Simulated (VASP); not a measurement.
# AlGa3N2 (R-3m) in VASP: single point with PBE

Aim: the single point of AlGa3N2 with PBE.

Program: VASP 6.6.1. These are calculated values, not measurements. Logs are shortened: lines on timing, memory, paths and dates and some standing lists are left out, and cuts for length are marked.

### 1 The cell of the first run

It takes space group R-3m (No. 166, trigonal). The conventional cell has a = 4.636 Å, b = 4.636 Å, c = 15.343 Å, α = 90.00°, β = 90.00°, γ = 120.00°. Al (site symmetry -3m) has 6 N at 2.74 Å and 14 Ga at 3.03 to 3.70 Å within 3.8 Å. Within 3.1 Å of Ga (site symmetry 3m) lie 4 N at 2.00 to 2.80 Å and 3 Ga at 2.91 Å and 3 Al at 3.03 Å. Ga (site symmetry -3m) has 2 N at 1.97 Å within 2.6 Å. N (site symmetry 3m) has 2 Ga at 1.97 to 2.00 Å within 2.6 Å.

The cell was generated, and may not be a known phase.

### 2 Single point, PBE, collinear spin, ferromagnetic start

File INCAR:

```
PREC = Accurate ; ENCUT = 520
EDIFF = 1E-7 ; ISMEAR = 0
SIGMA = 0.1 ; LREAL = False
LASPH = True ; NELM = 150
ALGO = Normal ; ISIF = 2
LWAVE = False ; LCHARG = False
ISPIN = 2 ; MAGMOM = 0 0 0 0 1 1
LORBIT = 11 ; GGA = PE
NBANDS = 39
```

File KPOINTS:

```
regular mesh
0
Gamma
  6 6 6
```

File POSCAR:

```
AlGa3N2
1.0
    2.3180369300      1.3383192500      5.1142179700
   -2.3180369300      1.3383192500      5.1142179700
    0.0000000000     -2.6766384900      5.1142179700
Al Ga N
1 3 2
Direct
    0.5000000000      0.5000000000      0.5000000000
    0.7410844900      0.7410844900      0.7410844900
    0.2589155100      0.2589155100      0.2589155100
    0.0000000000      0.0000000000      0.0000000000
    0.8716319500      0.8716319500      0.8716319500
    0.1283680500      0.1283680500      0.1283680500
```

Potentials or basis: VASP PAW PBE potentials, release 64 (Al, Ga_d, N).

Launch:

```console
$ cat potpaw_PBE.64/Al/POTCAR potpaw_PBE.64/Ga_d/POTCAR potpaw_PBE.64/N/POTCAR > POTCAR
$ mpirun -np 1 vasp_std > vasp.out
```

OUTCAR:

```text
PREC = Accurate
   ENCUT = 520
   EDIFF = 1E-7
   ISMEAR = 0
   LREAL = False
   LASPH = True
   NELM = 150
   ISIF = 2
   ISPIN = 2
   LORBIT = 11
   GGA = PE

 ion  position               nearest neighbor table
   1  0.500  0.500  0.500-   3 3.03   3 3.03   2 3.03   2 3.03   3 3.03   2 3.03
   2  0.741  0.741  0.741-   5 2.00   4 2.91   4 2.91   4 2.91   1 3.03   1 3.03   1 3.03
   3  0.259  0.259  0.259-   6 2.00   4 2.91   4 2.91   4 2.91   1 3.03   1 3.03   1 3.03
   4  0.000  0.000  0.000-   5 1.97   6 1.97   2 2.91   2 2.91   3 2.91   3 2.91   2 2.91   3 2.91

   5  0.872  0.872  0.872-   4 1.97   2 2.00
   6  0.128  0.128  0.128-   4 1.97   3 2.00

  LATTYP: Found a trigonal (rhomboedric) cell.
 ALAT       =     5.7723148795
 COS(alpha) =     0.6774695889

  Lattice vectors:

 A1 = (   2.3180369300,   1.3383192500,   5.1142179700)
 A2 = (  -2.3180369300,   1.3383192500,   5.1142179700)
 A3 = (   0.0000000000,  -2.6766384900,   5.1142179700)

Analysis of symmetry for initial positions (statically):
=====================================================================
 Subroutine PRICEL returns:
 Original cell was already a primitive cell.

 Routine SETGRP: Setting up the symmetry group for a
 trigonal (rhombohedral) supercell.

 Subroutine GETGRP returns: Found 12 space group operations
 (whereof 12 operations were pure point group operations)
 out of a pool of 12 trial point group operations.

The static configuration has the point symmetry D_3d.

Analysis of symmetry for dynamics (positions and initial velocities):
=====================================================================
 Subroutine PRICEL returns:
 Original cell was already a primitive cell.

 Routine SETGRP: Setting up the symmetry group for a
 trigonal (rhombohedral) supercell.

 Subroutine GETGRP returns: Found 12 space group operations
 (whereof 12 operations were pure point group operations)
 out of a pool of 12 trial point group operations.

The dynamic configuration has the point symmetry D_3d.

Analysis of structural, dynamic, and magnetic symmetry:
=====================================================================
 Subroutine PRICEL returns:
 Original cell was already a primitive cell.

 Routine SETGRP: Setting up the symmetry group for a
 trigonal (rhombohedral) supercell.

 Subroutine GETGRP returns: Found 12 space group operations
 (whereof 12 operations were pure point group operations)
 out of a pool of 12 trial point group operations.

The overall configuration has the point symmetry D_3d.

 Subroutine INISYM returns: Found 12 space group operations
 (whereof 12 operations are pure point group operations),
 and found     1 'primitive' translations

----------------------------------------------------------------------------------------

                                     Primitive cell

  volume of cell :      95.1942

  direct lattice vectors                    reciprocal lattice vectors
     2.318036930  1.338319250  5.114217970     0.215699756  0.124534312  0.065177772
    -2.318036930  1.338319250  5.114217970    -0.215699756  0.124534312  0.065177772
     0.000000000 -2.676638490  5.114217970     0.000000000 -0.249068624  0.065177772

  length of vectors
     5.772314880  5.772314880  5.772314878     0.257455475  0.257455475  0.257455475

  position of ions in fractional coordinates (direct lattice)
     0.500000000  0.500000000  0.500000000
     0.741084490  0.741084490  0.741084490
     0.258915510  0.258915510  0.258915510
     0.000000000  0.000000000  0.000000000
     0.871631950  0.871631950  0.871631950
     0.128368050  0.128368050  0.128368050

  ion indices of the primitive-cell ions
   primitive index   ion index
                 1           1
                 2           2
                 3           3
                 4           4
                 5           5
                 6           6

----------------------------------------------------------------------------------------
[... 49 lines left out ...]
  0.500000  0.500000  0.166667      6.000000
 -0.333333  0.500000  0.166667     12.000000
 [... further k-points ...]
   k-points           NKPTS =     32   k-points in BZ     NKDIM =     32   number of bands    NBANDS=     39
   number of dos      NEDOS =    301   number of ions     NIONS =      6
   total plane-waves  NPLWV = 110592
   dimension x,y,z NGX =    48 NGY =   48 NGZ =   48
   dimension x,y,z NGXF=    96 NGYF=   96 NGZF=   96
   ions per type =               1   3   2
   NGX,Y,Z   is equivalent  to a cutoff of  13.82, 13.82, 13.82 a.u.
   NGXF,Y,Z  is equivalent  to a cutoff of  27.65, 27.65, 27.65 a.u.
 SYSTEM =  unknown system
   PREC   = accura    normal or accurate (medium, high low for compatibility)
   ISTART =      0    job   : 0-new  1-cont  2-samecut
   ICHARG =      2    charge: 1-file 2-atom 10-const
   ISPIN  =      2    spin polarized calculation?
   LNONCOLLINEAR =      F non collinear calculations
   LSORBIT =      F    spin-orbit coupling
   LASPH  =      T    aspherical Exc in radial PAW
   ENCUT  =  520.0 eV  38.22 Ry    6.18 a.u.  10.73 10.73 10.73*2*pi/ulx,y,z
   NELM   =    150;   NELMIN=  2; NELMDL= -5     # of ELM steps
   EDIFF  = 0.1E-06   stopping-criterion for ELM
   LREAL  =      F    real-space projection
   EDIFFG = 0.1E-05   stopping-criterion for IOM
   NSW    =      0    number of steps for IOM
   IBRION =     -1    ionic relax: 0-MD 1-quasi-New 2-CG
   NFREE  =      0    steps in history (QN), initial steepest desc. (CG)
   ISIF   =      2    stress and relaxation
   ISYM   =      2    0-nonsym 1-usesym 2-fastsym
   POTIM  = 0.5000    time-step for ionic-motion
   TEBEG  =    0.0;   TEEND  =   0.0 temperature during run
   PSTRESS=    0.0 pullay stress
   NELECT =      52.0000    total number of electrons
   NUPDOWN=      -1.0000    fix difference up-down
   EMIN   =  10.00;   EMAX   =-10.00  energy-range for DOS
   EFERMI =   0.00;   METHOD = LEGACY
   ISMEAR =     0;   SIGMA  =   0.10  broadening in eV -4-tet -1-fermi 0-gaus
   EFERMI_NEDOS =   21; number of points for ismear=-14 and -15
   IALGO  =     38    algorithm
   IMIX   =      4    mixing-type and parameters
     AMIX     =   0.40;   BMIX     =  1.00
     AMIX_MAG =   1.60;   BMIX_MAG =  1.00
  volume/ion in A,a.u.               =      15.87       107.07
  Fermi-wavevector in a.u.,A,eV,Ry     =   1.338256  2.528937 24.367058  1.790928
  Thomas-Fermi vector in A             =   2.466740
   LORBIT       =     11    0 simple, 1 ext, 2 COOP (PROOUT), +10 PAW based schemes
   GGA     = PE    functional components
   LHFCALC =     F    Hartree Fock is set to
   AEXX    =    0.0000 exact exchange contribution
   IVDW    =     0    specifies the selected vdW correction
   LEPSILON=     F    determine dielectric tensor
   LRPA    =     F    only Hartree local field effects (RPA)
 spin polarized calculation
 Gauss-broadening in eV      SIGMA  =   0.10
  energy-cutoff  :      520.00
  volume of cell :       95.19
 maximum number of plane-waves:      2588
 NGX is ok and might be reduce to    48

 number of electron      51.9999999 magnetization      -0.0000095

 number of electron      51.9999999 magnetization       0.0000187

 Free energy of the ion-electron system (eV)
  ---------------------------------------------------
  ext. energy  EPLUGINS =         0.00000000
  ---------------------------------------------------
  free energy    TOTEN  =       -24.67191751 eV

  energy without entropy =      -24.65992889  energy(sigma->0) =      -24.66592320

 E-fermi :   5.2292     XC(G=0): -10.6086

 val. band max:        5.2261721372   @ k =  -0.3333   0.3333   0.0000
 cond. band min:       5.2408615056   @ k =  -0.1667   0.5000   0.1667
 fundamental gap:      0.0146893684
 Fermi energy:         5.2291973018

 spin component 1

 k-point     1 :       0.0000    0.0000    0.0000
  band No.  band energies     occupation
      1     -10.8363      1.00000
      2      -9.9328      1.00000
      3      -9.9328      1.00000
      4      -9.9106      1.00000
      5      -9.8081      1.00000
      6      -9.8081      1.00000
[... 973 lines left out ...]
     37      13.6610      0.00000
     38      14.1314      0.00000

 [... further k-points ...]

 spin component 2

 k-point     1 :       0.0000    0.0000    0.0000
  band No.  band energies     occupation
      1     -10.8363      1.00000
      2      -9.9328      1.00000
      3      -9.9328      1.00000
      4      -9.9106      1.00000
      5      -9.8081      1.00000
      6      -9.8081      1.00000
[... 973 lines left out ...]
     37      13.6610      0.00000
     38      14.1314      0.00000

 [... further k-points ...]

 [bands above 38 left out]

------------------------ aborting loop because EDIFF is reached ----------------------------------------

  FORCE on cell =-STRESS in cart. coord.  units (eV):
  Direction    XX          YY          ZZ          XY          YZ          ZX
  --------------------------------------------------------------------------------------
  -------------------------------------------------------------------------------------
  Total       -2.2323757     -2.2323757     -3.1976344      0.0000000     -0.0000000      0.0000000
  in kB      -37.5722590    -37.5722591    -53.8181586      0.0000000     -0.0000000      0.0000000
  external PRESSURE =     -42.9875589 kB  Pullay stress =       0.0000000 kB

 VOLUME and BASIS-vectors are now :
 -----------------------------------------------------------------------------
  energy-cutoff  :      520.00
  volume of cell :       95.19
      direct lattice vectors                 reciprocal lattice vectors
     2.318036930  1.338319250  5.114217970     0.215699756  0.124534312  0.065177772
    -2.318036930  1.338319250  5.114217970    -0.215699756  0.124534312  0.065177772
     0.000000000 -2.676638490  5.114217970     0.000000000 -0.249068624  0.065177772

 POSITION                                       TOTAL-FORCE (eV/Angst)
 -----------------------------------------------------------------------------------
      0.00000      0.00000      7.67133         0.000000     -0.000000      0.000000
      0.00000      0.00000     11.37020         0.000000      0.000000      0.005032
      0.00000      0.00000      3.97245         0.000000     -0.000000     -0.005032
      0.00000      0.00000      0.00000         0.000000     -0.000000     -0.000000
      0.00000      0.00000     13.37315         0.000000      0.000000      1.499311
      0.00000      0.00000      1.96951         0.000000     -0.000000     -1.499311
 -----------------------------------------------------------------------------------
    total drift:                                0.000000     -0.000000      0.000000

  FREE ENERGIE OF THE ION-ELECTRON SYSTEM (eV)
  ---------------------------------------------------
  free  energy   TOTEN  =       -24.6719175092 eV

  energy  without entropy=      -24.6599288878  energy(sigma->0) =      -24.66592320

 total charge

# of ion       s       p       d       tot
------------------------------------------
    1        0.502   0.170   0.000   0.673
    2        1.028   0.504   9.994  11.525
    3        1.028   0.504   9.994  11.525
    4        0.870   0.649  10.071  11.589
    5        1.312   2.235   0.000   3.547
    6        1.312   2.235   0.000   3.547
--------------------------------------------------
tot          6.052   6.297  30.058  42.407

 magnetization (x)

# of ion       s       p       d       tot
------------------------------------------
    1        0.000   0.000   0.000   0.000
    2       -0.000   0.000  -0.000  -0.000
    3       -0.000   0.000  -0.000  -0.000
    4        0.000  -0.000  -0.000  -0.000
    5       -0.000   0.000   0.000   0.000
    6       -0.000   0.000   0.000   0.000
--------------------------------------------------
tot          0.000   0.000  -0.000   0.000
```

Wall time 8.5 min (1 thread of Intel Xeon Platinum 8259CL at 2.50GHz (Skylake/Cascade Lake), shared host); peak memory 0.5 GiB.

Results:

| Item | Value |
| --- | --- |
| Free energy | -24.6719 eV |
| Pressure | -4.3 GPa |
| Largest force | 1.499 eV/Å |
| Band gap on the k mesh | zero (filled and empty bands overlap) |
| Net moment | 0.00 μB per cell |
| Valence electrons inside the program's atomic spheres | Al 0.67; Ga 11.53, 11.59 (each value once); N 3.55 |

Forces on the atoms (eV/Å):
```
Al   0.000  0.000  0.000
Ga   0.000  0.000  0.005
Ga   0.000  0.000 -0.005
Ga   0.000  0.000  0.000
N    0.000  0.000  1.499
N    0.000  0.000 -1.499
```

Caveat: the cell stands under tension; semilocal functionals underestimate gaps, and a narrow one can read as zero; forces of over 1 eV/Å act on the atoms, so gaps and moduli don't describe the material at rest.
